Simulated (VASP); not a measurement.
**NaCl: single point with PBEsol**

NaCl:

```xyz
2
Lattice="0.0000 2.8009 2.8009 2.8009 0.0000 2.8009 2.8009 2.8009 0.0000" Properties=species:S:1:pos:R:3 pbc="T T T"
Na    0.0000    0.0000    0.0000
Cl    2.8009    2.8009    2.8009
```

| Item | Value |
| --- | --- |
| Program | VASP 6.6.1 |
| Task | single point |
| Functional | PBEsol |
| Potentials or basis | VASP PAW PBE potentials, release 64 (Na_pv, Cl) |
| Cutoff | 500 eV |
| k mesh | 6 × 6 × 6 |
| Occupations | gaussian, width 0.02 eV |
| Spin | no spin polarisation |

- Pressure: 0.0 GPa
- Band gap on the k mesh: 5.01 eV

Levels at points of the mesh, in eV from the valence-band top:
| k point | band 4 | band 5 | band 6 | band 7 | band 8 | band 9 | band 10 | band 11 |
| --- | --- | --- | --- | --- | --- | --- | --- | --- |
| (0.00, 0.00, 0.00) | -12.69 | 0.00 | 0.00 | 0.00 | 5.01 | 11.02 | 11.02 | 11.02 |
| (0.50, 0.00, 0.00) | -12.32 | -2.03 | -0.28 | -0.28 | 7.11 | 10.66 | 10.91 | 10.91 |
| (0.50, 0.50, 0.00) | -12.27 | -1.76 | -0.63 | -0.63 | 7.49 | 7.87 | 11.27 | 14.80 |

Run time: 8.2 s on 1 thread of AMD EPYC 7R13 Processor (Zen 3), on a shared host, peak memory 0.13 GiB.

Caveat: the PAW data sets were made with another functional, which shifts forces and pressure a little.
